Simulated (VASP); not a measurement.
Wanted: the native input for a VASP 6.6.1 run.

```
Task                   : single point
Functional             : PBEsol
Potentials or basis    : VASP PAW PBE potentials, release 64 (Si, Ge_d)
Cutoff                 : 410 eV
k mesh                 : 6 × 6 × 1
Occupations            : fermi-dirac, width 0.05 eV
Spin                   : no spin polarisation
Dipole correction      : no
Further INCAR settings : ALGO = Normal; EDIFF = 1e-06; NBANDS = 71
```

The structure of Si5Ge7 (an interface model) lies in POSCAR:

```
Si5Ge7
1.0
    2.7163950000      2.7163950000      0.0000000000
   -2.7163950000      2.7163950000      0.0000000000
    0.0000000000      0.0000000000     17.0419510000
Si Ge
5 7
Direct
    0.0000000000      0.0000000000      0.0000000000
    0.0000000000      0.0000000000      0.3187890000
    0.5000000000      0.0000000000      0.0796970000
    0.0000000000      0.5000000000      0.2390920000
    0.5000000000      0.5000000000      0.1593950000
    0.0000000000      0.0000000000      0.6562780000
    0.5000000000      0.0000000000      0.3984860000
    0.5000000000      0.0000000000      0.7422080000
    0.0000000000      0.5000000000      0.5703470000
    0.0000000000      0.5000000000      0.9140690000
    0.5000000000      0.5000000000      0.4844170000
    0.5000000000      0.5000000000      0.8281390000
```

One way to write it, as run:

INCAR

```
SYSTEM = Si5Ge7
PREC = Accurate
ENCUT = 410
EDIFF = 1E-6
ISMEAR = -1
SIGMA = 0.05
LREAL = .False.
LASPH = .True.
NELM = 120
ALGO = Normal
ISIF = 2
LWAVE = .False.
LCHARG = .False.
GGA = PS
NBANDS = 71
GGA_COMPAT = .False.
```

KPOINTS

```
regular mesh
0
Gamma
  6 6 1
  0 0 0
```

Potentials or basis: VASP PAW PBE potentials, release 64 (Si, Ge_d).

Command:

```sh
$ cat potpaw_PBE.64/Si/POTCAR potpaw_PBE.64/Ge_d/POTCAR > POTCAR
$ mpirun -np 1 vasp_std > vasp.out
```

Results of the run:

The pressure is 2.2 GPa and the largest force is 0.427 eV/Å. The band gap on the k mesh is 0.18 eV (least direct gap 0.21 eV).

Caveat: semilocal functionals underestimate gaps, and a narrow one can read as zero; the PAW data sets were made with another functional, which shifts forces and pressure a little.

It took 3.9 min on 1 thread of Oxide Virtual Turin-like Processor, with other jobs on the host, peak memory 0.33 GiB.
